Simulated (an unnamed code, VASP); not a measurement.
One calculation of Ga2GeO, two programs

Contents of INCAR:

```
SYSTEM = Ga2GeO
ALGO     = Normal         ! electronic algorithm
EDIFF    = 1E-6           ! SCF threshold, eV
EDIFFG   = -0.04          ! ionic threshold
ENCUT    = 600            ! plane-wave cutoff, eV
GGA      = PE             ! functional
IBRION   = 2              ! ionic algorithm
ISIF     = 3              ! what is computed and relaxed
ISMEAR   = 0              ! smearing method
LASPH    = .TRUE.         ! aspherical terms in the spheres
LCHARG   = .FALSE.        ! write CHGCAR
LREAL    = .FALSE.        ! projectors in reciprocal space
LWAVE    = .FALSE.        ! write WAVECAR
NELM     = 100            ! most SCF steps
NSW      = 90             ! ionic steps
PREC     = Accurate       ! precision mode
SIGMA    = 0.1            ! smearing width, eV
```

The input KPOINTS:

```
k-points
0
G
  6 6 4
  0 0 0
```

Contents of POSCAR:

```
Ga2GeO
1.0
    3.3473825200      0.0000000000      0.0000000000
    0.0000000000      3.3473825200      0.0000000000
    0.0000000000      0.0000000000      4.7283652000
Ga Ge O
2 1 1
Direct
    0.0000000000      0.0000000000      0.5000000000
    0.5000000000      0.5000000000      0.0000000000
    0.0000000000      0.0000000000      0.0000000000
    0.5000000000      0.5000000000      0.5000000000
```

Input for the unnamed code:

```yaml
crystal:
  lattice:
    - [3.34738252, 0.0, 0.0]
    - [0.0, 3.34738252, 0.0]
    - [0.0, 0.0, 4.7283652]
  atoms:
    - { symbol: Ga, position: [0.0, 0.0, 0.5] }
    - { symbol: Ga, position: [0.5, 0.5, 0.0] }
    - { symbol: Ge, position: [0.0, 0.0, 0.0] }
    - { symbol: O, position: [0.5, 0.5, 0.5] }
basis:
  ecutwfc: 420
kpoints:
  mp_grid: { grid: [6, 6, 4] }
hamiltonian:
  xc: pbe
scf:
  occupations: { method: gaussian, width: 0.1 }
  lower_state_search: "off"
output:
  forces: true
  stress: true
  eigenvalues: true
relax:
  adjacent_minimum: "off"
  f_tol: 0.04
  max_steps: 70
  cell: { stress_tol: 0.4 }
```

Change from the starting cell: species swapped into the HfTiN2 type (P4/mmm, No. 123).

Alike in both runs: task relaxation of cell and atoms; functional PBE; k mesh 6 × 6 × 4; occupations gaussian, width 0.1 eV; no spin polarisation.

```csv
,VASP,unnamed code
version,VASP 6.6.1,unnamed code
potentials or method,"VASP PAW PBE potentials, release 64 (Ga_d, Ge_d, O), cutoff 600 eV","scalar-relativistic, plane waves, PAW"
valence electrons in the cell,46,46
```

```tsv
	VASP	unnamed code	unnamed code less VASP
gap on the k mesh at the Fermi level, each at its own relaxed structure (eV)	none	none	-
relaxed volume (Å³/atom)	15.76	15.71	-0.048
relaxed cell length with the largest relative difference (Å)	4.904	4.898	-0.0059
```

A gap of «none» marks a metal or a gap that the smearing closes.

Noted on VASP's run: the volume moved by over 15 %.

How long it took:

|  | unnamed code | VASP |
| --- | --- | --- |
| wall time | 22 s | not given |
| run on | 1 thread | 1 core |
| processor | Arm Neoverse V1 | Intel Xeon Platinum 8375C (Ice Lake) |
| launch command | `dft run input.yaml --threads 1 --pin off --max-ram 2560MiB --backend cpu --events-out ev --progress --plain --runs-dir out` | `mpirun -np 1 vasp_std > vasp.out` |

Each time is that of a single run on a host shared with other jobs, which can slow it. The unnamed code's time covers its whole relaxation, of 7 steps. The unnamed code was a development build. These times show the scale of the cost.
